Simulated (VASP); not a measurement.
# Na2Hf2Cd (P-6m2) in VASP: notebook, part 2 of 2

VASP 6.6.1. The steps go on from the part before.

## 3. Relaxation of cell and atoms, PBE

This run uses another cell than the first one, of 25.25 Å³/atom.

The input, INCAR:

```
  PREC = Accurate
  ENCUT = 500
  EDIFF = 1E-7
  ISMEAR = 0
  SIGMA = 0.2
  LREAL = False
  LASPH = True
  NELM = 120
  ALGO = Normal
  ISIF = 3
  LWAVE = False
  LCHARG = False
  GGA = PE
  IBRION = 2
  NSW = 36
  EDIFFG = -0.08
  GGA_COMPAT = False
  NELMIN = 4
```

The input, KPOINTS:

```
regular mesh
0
Gamma
  4 4 3
```

The input, POSCAR:

```
Na2Hf2Cd
1.0
    4.9902009200      0.0000000000      0.0000000000
   -2.4951004600      4.3216407600      0.0000000000
    0.0000000000      0.0000000000      5.8537214200
Na Hf Cd
2 2 1
Direct
    0.0000000000      0.0000000000      0.5000000000
    0.0000000000      0.0000000000      0.0000000000
    0.6666666700      0.3333333300      0.2359766100
    0.6666666700      0.3333333300      0.7640233900
    0.3333333300      0.6666666700      0.5000000000
```

Potentials or basis: VASP PAW PBE potentials, release 64 (Na_pv, Hf_pv, Cd).

Started as:

```sh
$ cat potpaw_PBE.64/Na_pv/POTCAR potpaw_PBE.64/Hf_pv/POTCAR potpaw_PBE.64/Cd/POTCAR > POTCAR
$ mpirun -np 1 vasp_std > vasp.out
```

OUTCAR:

```text
PREC = Accurate
   ENCUT = 500
   EDIFF = 1E-7
   ISMEAR = 0
   LREAL = False
   LASPH = True
   NELM = 120
   ISIF = 3
   GGA = PE
   IBRION = 2
   NSW = 36
   EDIFFG = -0.08
   NELMIN = 4

 ion  position               nearest neighbor table
   1  0.000  0.000  0.500-   5 2.88   5 2.88   5 2.88   3 3.27   4 3.27   4 3.27   3 3.27   4 3.27
                             3 3.27
   2  0.000  0.000  0.000-   3 3.20   4 3.20   3 3.20   4 3.20   3 3.20   4 3.20
   3  0.667  0.333  0.236-   4 2.76   4 3.09   2 3.20   2 3.20   2 3.20   5 3.27   1 3.27   5 3.27
                             1 3.27   1 3.27   5 3.27
   4  0.667  0.333  0.764-   3 2.76   3 3.09   2 3.20   2 3.20   2 3.20   5 3.27   1 3.27   5 3.27
                             1 3.27   1 3.27   5 3.27
   5  0.333  0.667  0.500-   1 2.88   1 2.88   1 2.88   3 3.27   4 3.27   3 3.27   4 3.27   4 3.27
                             3 3.27

  LATTYP: Found a hexagonal cell.
 ALAT       =     4.9902009200
 C/A-ratio  =     1.1730432329

  Lattice vectors:

 A1 = (   4.9902009200,   0.0000000000,   0.0000000000)
 A2 = (  -2.4951004600,   4.3216407600,   0.0000000000)
 A3 = (   0.0000000000,   0.0000000000,   5.8537214200)

Analysis of symmetry for initial positions (statically):
=====================================================================
 Subroutine PRICEL returns:
 Original cell was already a primitive cell.

 Routine SETGRP: Setting up the symmetry group for a
 hexagonal supercell.

 Subroutine GETGRP returns: Found 12 space group operations
 (whereof 12 operations were pure point group operations)
 out of a pool of 24 trial point group operations.

The static configuration has the point symmetry D_3h.

Analysis of symmetry for dynamics (positions and initial velocities):
=====================================================================
 Subroutine PRICEL returns:
 Original cell was already a primitive cell.

 Routine SETGRP: Setting up the symmetry group for a
 hexagonal supercell.

 Subroutine GETGRP returns: Found 12 space group operations
 (whereof 12 operations were pure point group operations)
 out of a pool of 24 trial point group operations.

[... 99 lines left out ...]
   PSTRESS=    0.0 pullay stress
   NELECT =      46.0000    total number of electrons
   NUPDOWN=      -1.0000    fix difference up-down
   EMIN   =  10.00;   EMAX   =-10.00  energy-range for DOS
   EFERMI =   0.00;   METHOD = LEGACY
   ISMEAR =     0;   SIGMA  =   0.20  broadening in eV -4-tet -1-fermi 0-gaus
   EFERMI_NEDOS =   21; number of points for ismear=-14 and -15
   IALGO  =     38    algorithm
   IMIX   =      4    mixing-type and parameters
     AMIX     =   0.40;   BMIX     =  1.00
     AMIX_MAG =   1.60;   BMIX_MAG =  1.00
  volume/ion in A,a.u.               =      25.25       170.38
  Fermi-wavevector in a.u.,A,eV,Ry     =   1.169305  2.209666 18.602899  1.367275
  Thomas-Fermi vector in A             =   2.305780
   LORBIT       =      0    0 simple, 1 ext, 2 COOP (PROOUT), +10 PAW based schemes
   GGA     = PE    functional components
   LHFCALC =     F    Hartree Fock is set to
   AEXX    =    0.0000 exact exchange contribution
   IVDW    =     0    specifies the selected vdW correction
   LEPSILON=     F    determine dielectric tensor
   LRPA    =     F    only Hartree local field effects (RPA)
 conjugate gradient relaxation of ions
 non-spin polarized calculation
 Gauss-broadening in eV      SIGMA  =   0.20
  energy-cutoff  :      500.00
  volume of cell :      126.24
 maximum number of plane-waves:      3217
   NGX = 19   NGY = 19   NGZ = 21

--------------------------------------- Ionic step        1  -------------------------------------------

 number of electron      46.0000002 magnetization

 Free energy of the ion-electron system (eV)
  ---------------------------------------------------
  ext. energy  EPLUGINS =         0.00000000
  ---------------------------------------------------
  free energy    TOTEN  =       -18.93443174 eV

  energy without entropy =      -18.86819057  energy(sigma->0) =      -18.90131116

------------------------ aborting loop because EDIFF is reached ----------------------------------------

  FORCE on cell =-STRESS in cart. coord.  units (eV):
  Direction    XX          YY          ZZ          XY          YZ          ZX
  --------------------------------------------------------------------------------------
  -------------------------------------------------------------------------------------
  Total        2.0277992      2.0277992      0.4819487     -0.0000000      0.0000000      0.0000000
  in kB       25.7357470     25.7357470      6.1166359     -0.0000000      0.0000000      0.0000000
  external PRESSURE =      19.1960433 kB  Pullay stress =       0.0000000 kB
[... 221 lines left out ...]
--------------------------------------- Ionic step        7  -------------------------------------------

 number of electron      45.9999968 magnetization

 Free energy of the ion-electron system (eV)
  ---------------------------------------------------
  ext. energy  EPLUGINS =         0.00000000
  ---------------------------------------------------
  free energy    TOTEN  =       -19.32410875 eV

  energy without entropy =      -19.27431706  energy(sigma->0) =      -19.29921291

 E-fermi :   2.0244     XC(G=0):  -9.1377

 val. band max:        1.9349489688   @ k =   0.2500  -0.0000   0.0000
 cond. band min:       2.1321859960   @ k =   0.0000   0.0000   0.3333
 fundamental gap:      0.1972370273
 Fermi energy:         2.0243913764

 k-point     1 :       0.0000    0.0000    0.0000
  band No.  band energies     occupation
      1     -29.3475      2.00000
      2     -29.2384      2.00000
      3     -29.2384      2.00000
      4     -29.1064      2.00000
      5     -29.1064      2.00000
      6     -28.2261      2.00000
[... 261 lines left out ...]
  FREE ENERGIE OF THE ION-ELECTRON SYSTEM (eV)
  ---------------------------------------------------
  free  energy   TOTEN  =       -19.3241087473 eV

  energy  without entropy=      -19.2743170634  energy(sigma->0) =      -19.29921291

 reached required accuracy - stopping structural energy minimisation
```

OSZICAR:

```text
N       E                     dE             d eps       ncg     rms          rms(c)
DAV:   1     0.356957605962E+03    0.35696E+03   -0.24176E+04   440   0.170E+03
DAV:   2     0.769872166228E+01   -0.34926E+03   -0.34385E+03   435   0.460E+02
DAV:   3    -0.185423144615E+02   -0.26241E+02   -0.25099E+02   535   0.116E+02
[... 70 lines left out ...]
DAV:   4    -0.193242072879E+02    0.39325E-03   -0.14349E-03   489   0.196E-01    0.104E-01
DAV:   5    -0.193241121024E+02    0.95186E-04   -0.23006E-04   519   0.884E-02    0.430E-02
DAV:   6    -0.193241081759E+02    0.39265E-05   -0.35880E-05   612   0.289E-02    0.241E-02
DAV:   7    -0.193241087312E+02   -0.55535E-06   -0.27794E-06   549   0.915E-03    0.631E-03
DAV:   8    -0.193241087473E+02   -0.16069E-07   -0.41926E-07   400   0.332E-03
   7 F= -.19324109E+02 E0= -.19299213E+02  d E =-.111589E-01
```

Wall time 2 min (1 thread of Intel Xeon 8481C, shared host); peak memory 0.26 GiB.

Results:

```yaml
Free_energy: -19.3241 eV
Relaxed_volume: 26.59 Å³/atom
Relaxed_cell: a = 5.189 Å, b = 5.189 Å, c = 5.700 Å, α = 90.00°, β = 90.00°, γ = 120.00°
Space_group_after_relaxing_to_0.1_Å: P-6m2 (No. 187)
Energy_gained_by_relaxing: 77.9 meV/atom
Ionic_steps: 7
Pressure_after_relaxing: 0.1 GPa
Largest_force_after_relaxing: 0.023 eV/Å
Band_gap_on_the_k_mesh: zero (bands 23 and 24 overlap by 0.54 eV)
```

Forces on the atoms (eV/Å):
```
Na   0.000  0.000  0.000
Na   0.000  0.000  0.000
Hf   0.000  0.000 -0.023
Hf   0.000  0.000  0.023
Cd   0.000  0.000  0.000
```

Stress tensor (GPa, compression positive):
```
0.11 0.00 0.00
0.00 0.11 0.00
0.00 0.00 0.22
```

Step by step:
```tsv
step	energy change (eV)	largest force (eV/Å)	pressure (GPa)	volume (Å³)
1	0.0000	1.9057	1.92	126.24
2	-0.2964	0.8107	-0.10	131.84
3	-0.3549	0.0692	-0.93	135.98
4	-0.3785	0.3004	0.13	133.11
5	-0.3785	0.2876	0.09	133.19
6	-0.3877	0.1372	0.11	133.05
7	-0.3897	0.0232	0.15	132.94
```

Final structure:
```
CELL_PARAMETERS angstrom
5.18948 0.00000 0.00000
-2.59474 4.49422 0.00000
0.00000 0.00000 5.70011
ATOMIC_POSITIONS crystal
Na 0.00000 0.00000 0.50000
Na 0.00000 0.00000 0.00000
Hf 0.66667 0.33333 0.26143
Hf 0.66667 0.33333 0.73857
Cd 0.33333 0.66667 0.50000
```

Caveat: the k points lie up to 0.37 Å⁻¹ apart in the final cell, too coarse for converged energies and pressures of a metal; spin-orbit coupling is left out, which moves the levels of the heavy elements.

The gap in the log of VASP goes by the Fermi energy; the results here count the filled bands.